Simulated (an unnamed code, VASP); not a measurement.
# GaSb: VASP beside the unnamed code

File INCAR:

```
PREC = Accurate ; ENCUT = 600
EDIFF = 1E-6 ; ISMEAR = 0
SIGMA = 0.1 ; LREAL = F
LASPH = T ; NELM = 60
ALGO = Normal ; ISIF = 3
LWAVE = F ; LCHARG = F
GGA = PE ; IBRION = 2
NSW = 100 ; EDIFFG = -0.01
```

Contents of KPOINTS:

```
regular mesh
0
Gamma
  6 6 6
```

The input POSCAR:

```
GaSb
1.0
   -4.2724097650      4.2724097650      4.2724097650
    4.2724097650     -4.2724097650      4.2724097650
    4.2724097650      4.2724097650     -4.2724097650
Ga Sb
4 4
Direct
    0.3121342454      0.3121342454      0.3121342454
    0.0000000000      0.0000000000      0.6878657546
    0.0000000000      0.6878657546      0.0000000000
    0.6878657546      0.0000000000      0.0000000000
    0.6719890866      0.6719890866      0.6719890866
    0.0000000000      0.0000000000      0.3280109134
    0.0000000000      0.3280109134      0.0000000000
    0.3280109134      0.0000000000      0.0000000000
```

Input for the unnamed code:

```yaml
crystal:
  lattice:
    - [-4.272409765, 4.272409765, 4.272409765]
    - [4.272409765, -4.272409765, 4.272409765]
    - [4.272409765, 4.272409765, -4.272409765]
  atoms:
    - { symbol: Ga, position: [0.3121342454, 0.3121342454, 0.3121342454] }
    - { symbol: Ga, position: [0.0, 0.0, 0.6878657546] }
    - { symbol: Ga, position: [0.0, 0.6878657546, 0.0] }
    - { symbol: Ga, position: [0.6878657546, 0.0, 0.0] }
    - { symbol: Sb, position: [0.6719890866, 0.6719890866, 0.6719890866] }
    - { symbol: Sb, position: [0.0, 0.0, 0.3280109134] }
    - { symbol: Sb, position: [0.0, 0.3280109134, 0.0] }
    - { symbol: Sb, position: [0.3280109134, 0.0, 0.0] }
basis:
  ecutwfc: 420
kpoints:
  mp_grid: { grid: [6, 6, 6] }
hamiltonian:
  xc: pbe
scf:
  occupations: { method: gaussian, width: 0.1 }
output:
  forces: true
  stress: true
  eigenvalues: true
relax:
  adjacent_minimum: "off"
  f_tol: 0.01
  max_steps: 80
  cell: { stress_tol: 0.05 }
```

Alike in both runs: task relaxation of cell and atoms; functional PBE; k mesh 6 × 6 × 6; occupations gaussian, width 0.1 eV; no spin polarisation.

|  | VASP | unnamed code |
| --- | --- | --- |
| version | VASP 6.6.1 | unnamed code |
| potentials or method | VASP PAW PBE potentials, release 64 (Ga_d, Sb) | scalar-relativistic, plane waves, PAW |
| plane-wave cutoff (eV) | 600 | 420 |
| valence electrons in the cell | 72 | 112 |

|  | VASP | unnamed code | unnamed code less VASP |
| --- | --- | --- | --- |
| gap on the k mesh at the Fermi level, each at its own relaxed structure (eV) | none | none | - |
| relaxed volume (Å³/atom) | 38.99 | 38.92 | -0.074 |
| relaxed length of the cell vector where the two differ most in proportion (Å) | 7.400 | 7.395 | -0.0047 |

A gap of «none» marks a metal or a gap that the smearing closes. VASP's potentials hold 72 valence electrons a cell and the unnamed code's 112, so a difference there can come from the potentials and not from the codes.

Spin-orbit coupling is off throughout. Noted on VASP's run: the relaxation stopped at its first step, so nothing moved.

Time and hardware:

- unnamed code: 122 s of wall time on 1 thread of an Arm Neoverse V2, started by `dft run input.yaml --threads 1 --pin off --max-ram 2560MiB --backend cpu --events-out ev --progress --plain --runs-dir out`.

Each time is that of a single run on a shared host, so it is rough. The unnamed code's time covers its whole relaxation, of 4 steps. The unnamed code was a development build.
